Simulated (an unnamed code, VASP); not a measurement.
One calculation of NbAs, two programs

INCAR

```
PREC = Accurate
ENCUT = 520
EDIFF = 1E-6
ISMEAR = -1
SIGMA = 0.08
LREAL = False
LASPH = True
NELM = 100
ALGO = Normal
ISIF = 2
LWAVE = False
LCHARG = False
GGA = CA
NBANDS = 26
```

Contents of KPOINTS:

```
Automatic mesh
0
Gamma
  15 15 15
```

Contents of POSCAR:

```
NbAs
1.0
   -1.7372798033      1.7372798033      5.8786766238
    1.7372798033     -1.7372798033      5.8786766238
    1.7372798033      1.7372798033     -5.8786766238
Nb As
2 2
Direct
    0.7500000000      0.7500000000      0.0000000000
    0.5000000000      0.0000000000      0.5000000000
    0.1660000000      0.1660000000      0.0000000000
    0.9160000000      0.4160000000      0.5000000000
```

Input for the unnamed code:

```yaml
crystal:
  lattice:
    - [-1.7372798033, 1.7372798033, 5.8786766238]
    - [1.7372798033, -1.7372798033, 5.8786766238]
    - [1.7372798033, 1.7372798033, -5.8786766238]
  atoms:
    - { symbol: Nb, position: [0.75, 0.75, 0.0] }
    - { symbol: Nb, position: [0.5, 0.0, 0.5] }
    - { symbol: As, position: [0.166, 0.166, 0.0] }
    - { symbol: As, position: [0.916, 0.416, 0.5] }
kpoints:
  mp_grid: { grid: [15, 15, 15] }
  band_path:
    path:
      - [0.0, 0.0, 0.0]
      - [0.0, 0.0, 0.5]
      - [0.25, 0.25, 0.25]
      - [0.0, 0.5, 0.0]
      - [0.0, 0.0, 0.0]
      - [0.5, 0.5, -0.5]
      - [0.2718333516, 0.7281666484, -0.2718333516]
      - [-0.2718333516, 0.2718333516, 0.2718333516]
      - [0.0, 0.0, 0.0]
    npoints: 5
scf:
  occupations: { method: fermi_dirac, width: 0.08 }
hamiltonian:
  xc: lda
  pseudopotentials: { kind: all_electron, lapw: { basis_error: 0.0005 } }
output:
  forces: true
  stress: true
  eigenvalues: true
```

Change from the starting cell: volume scaled by 1.02.

Alike in both runs: task single point; functional LDA; k mesh 15 × 15 × 15; occupations fermi-dirac, width 0.08 eV; no spin polarisation.

```csv
,VASP,unnamed code
version,VASP 6.6.1,unnamed code
potentials or method,"VASP PAW LDA potentials, release 64 (Nb_sv, As), cutoff 520 eV","all-electron LAPW, scalar-relativistic"
```

|  | VASP | unnamed code | unnamed code less VASP |
| --- | --- | --- | --- |
| pressure (GPa) | -8.3 | -8.6 | -0.28 |
| traceless stress, the component that is largest in VASP (GPa) | 1.18 | 1.23 | +0.056 |
| rms of the force components (eV/Å) | 0.145 | 0.143 | -0.0020 |

LDA's correlation is that of Perdew and Zunger in VASP and of Perdew and Wang (1992) in the unnamed code. Atom by atom the forces differ by 0.002 eV/Å (rms over components). The unnamed code ran all-electron here, and VASP with PAW potentials.

Run times:

|  | unnamed code | VASP |
| --- | --- | --- |
| wall time | 5.3 min | not given |
| run on | 1 thread | 1 core |
| processor | AMD EPYC 9R45 (Zen 5) | Intel Xeon Platinum 8375C (Ice Lake) |
| launch command | `dft run input.yaml --threads 1 --pin off --max-ram 4096MiB --backend cpu --events-out ev --progress --plain --runs-dir out` | `mpirun -np 1 vasp_std > vasp.out` |

Each time is that of a single run on a shared host, so it is rough. A run may also have computed things that aren't shown. The unnamed code was a development build.
